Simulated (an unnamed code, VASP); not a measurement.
# One calculation of TiN, two programs

File INCAR:

```
SYSTEM = TiN
ALGO     = Normal         ! electronic algorithm
DIPOL    = 0.5 0.5 0.500
EDIFF    = 1E-6           ! SCF threshold, eV
ENCUT    = 520            ! plane-wave cutoff, eV
GGA      = PE             ! functional
IDIPOL   = 3            
ISIF     = 2              ! what is computed and relaxed
ISMEAR   = -1             ! smearing method
LASPH    = .True.         ! aspherical terms in the spheres
LCHARG   = .False.        ! write CHGCAR
LDIPOL   = .True.       
LREAL    = .False.        ! projectors in reciprocal space
LWAVE    = .False.        ! write WAVECAR
NBANDS   = 44             ! bands
NELM     = 60             ! most SCF steps
PREC     = Accurate       ! precision mode
SIGMA    = 0.08           ! smearing width, eV
```

The input KPOINTS:

```
k-points
0
Gamma
  12 12 1
  0 0 0
```

POSCAR

```
TiN
1.0
    3.0032769431      0.0000000000      0.0000000000
    0.0000000000      3.0032769431      0.0000000000
    0.0000000000      0.0000000000     13.4572000000
Ti N
4 4
Direct
    0.0000000000      0.0000000000      0.2726995366
    0.5000000000      0.5000000000      0.4241554982
    0.0000000000      0.0000000000      0.5758445055
    0.5000000000      0.5000000000      0.7273004636
    0.5000000000      0.5000000000      0.2600833085
    0.0000000000      0.0000000000      0.4192043489
    0.5000000000      0.5000000000      0.5807956530
    0.0000000000      0.0000000000      0.7399166915
```

Input for the unnamed code:

```yaml
crystal:
  lattice:
    - [3.0032769431, 0.0, 0.0]
    - [0.0, 3.0032769431, 0.0]
    - [0.0, 0.0, 13.4572]
  atoms:
    - { symbol: Ti, position: [0.0, 0.0, 0.2726995366] }
    - { symbol: "N", position: [0.5, 0.5, 0.2600833085] }
    - { symbol: Ti, position: [0.5, 0.5, 0.4241554982] }
    - { symbol: "N", position: [0.0, 0.0, 0.4192043489] }
    - { symbol: Ti, position: [0.0, 0.0, 0.5758445055] }
    - { symbol: "N", position: [0.5, 0.5, 0.580795653] }
    - { symbol: Ti, position: [0.5, 0.5, 0.7273004636] }
    - { symbol: "N", position: [0.0, 0.0, 0.7399166915] }
kpoints:
  mp_grid: { grid: [12, 12, 1] }
scf:
  occupations: { method: fermi_dirac, width: 0.08 }
hamiltonian:
  xc: pbe
  pseudopotentials: { kind: all_electron, lapw: { basis_error: 0.001 } }
output:
  forces: true
  stress: true
  eigenvalues: true
efield:
  axis: 3
  amplitude: 0
  dipole_correction: true
```

Alike in both runs: task single point; functional PBE; k mesh 12 × 12 × 1; occupations fermi-dirac, width 0.08 eV; no spin polarisation.

|  | VASP | unnamed code |
| --- | --- | --- |
| version | VASP 6.6.1 | unnamed code |
| potentials or method | VASP PAW PBE potentials, release 64 (Ti_sv, N), cutoff 520 eV | all-electron LAPW, scalar-relativistic |

```csv
,VASP,unnamed code,unnamed code less VASP
rms of the force components (eV/Å),0.008,0.003,-0.0059
```

The unnamed code ran all-electron here, and VASP with PAW potentials. The unnamed code's warnings: vacuum density over bound.

Run times:

- unnamed code: 67 s of wall time on 3 threads of an Arm Neoverse V2, started by `dft run input.yaml --threads 3 --pin off --max-ram 8192MiB --backend cpu --events-out ev --progress --plain --runs-dir out`.

Each time is that of a single run on a shared host, so it is rough. A time includes anything else that the run computed. The unnamed code was a development build.
